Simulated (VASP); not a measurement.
Write the native input for VASP 6.6.1 that does the following.

```yaml
Task: single point
Functional: PBE
Potentials_or_basis: VASP PAW PBE potentials, release 64 (In_d, P)
Cutoff: 520 eV
k_mesh: 12 × 12 × 12
Occupations: gaussian, width 0.1 eV
Spin: non-collinear spin, zero start, spin-orbit coupling
Starting_moments: "[[0.0, 0.0, 0.0], [0.0, 0.0, 0.0]] μB"
Dipole_correction: no
k_mesh_for_the_DOS: 18 × 18 × 18
Occupations_for_the_DOS: tetrahedron
Further_INCAR_settings: ALGO = Normal; EDIFF = 1e-06; NBANDS = 30
```

The system is InP.

```
In P
1.0
     0.00000    2.97954    2.97954
     2.97954    0.00000    2.97954
     2.97954    2.97954    0.00000
In P
1 1
Direct
  0.00000 0.00000 0.00000
  0.25000 0.25000 0.25000
```

The input as run:

POSCAR

```
InP
1.0
    0.0000000000      2.9795369318      2.9795369318
    2.9795369318      0.0000000000      2.9795369318
    2.9795369318      2.9795369318      0.0000000000
In P
1 1
Direct
    0.0000000000      0.0000000000      0.0000000000
    0.2500000000      0.2500000000      0.2500000000
```

INCAR.step1

```
PREC = Accurate
ENCUT = 520
EDIFF = 1E-6
ISMEAR = 0
SIGMA = 0.1
LREAL = False
LASPH = True
NELM = 150
ALGO = Normal
ISIF = 2
LWAVE = False
LCHARG = True
MAGMOM = 0 0 0 0 0 0
LSORBIT = True
GGA_COMPAT = False
LORBMOM = True
GGA = PE
NBANDS = 30
```

KPOINTS.step1

```
regular mesh
0
Gamma
  12 12 12
```

INCAR.step2

```
PREC = Accurate
ENCUT = 520
EDIFF = 1E-6
ISMEAR = -5
SIGMA = 0.1
LREAL = False
LASPH = True
NELM = 150
ALGO = Normal
ISIF = 2
LWAVE = False
LCHARG = False
MAGMOM = 0 0 0 0 0 0
LORBIT = 11
LSORBIT = True
GGA_COMPAT = False
LORBMOM = True
GGA = PE
NBANDS = 30
NEDOS = 2001
ICHARG = 11
```

KPOINTS.step2

```
regular mesh
0
Gamma
  18 18 18
```

Potentials or basis: VASP PAW PBE potentials, release 64 (In_d, P).

Run with:

```console
$ cat potpaw_PBE.64/In_d/POTCAR potpaw_PBE.64/P/POTCAR > POTCAR
$ cp INCAR.step1 INCAR
$ cp KPOINTS.step1 KPOINTS
$ mpirun -np 1 vasp_ncl > vasp.out
$ cp INCAR.step2 INCAR
$ cp KPOINTS.step2 KPOINTS
$ mpirun -np 1 vasp_ncl > vasp.out
```

It gave:

```yaml
Net_moment: 0.00 μB per cell
Valence_electrons_inside_the_program's_atomic_spheres: In 11.44; P 2.50
```

Run time: 6.2 min on 1 thread of Intel(R) Xeon(R) 6975P-C (Granite Rapids), on a shared host, peak memory 0.83 GiB.
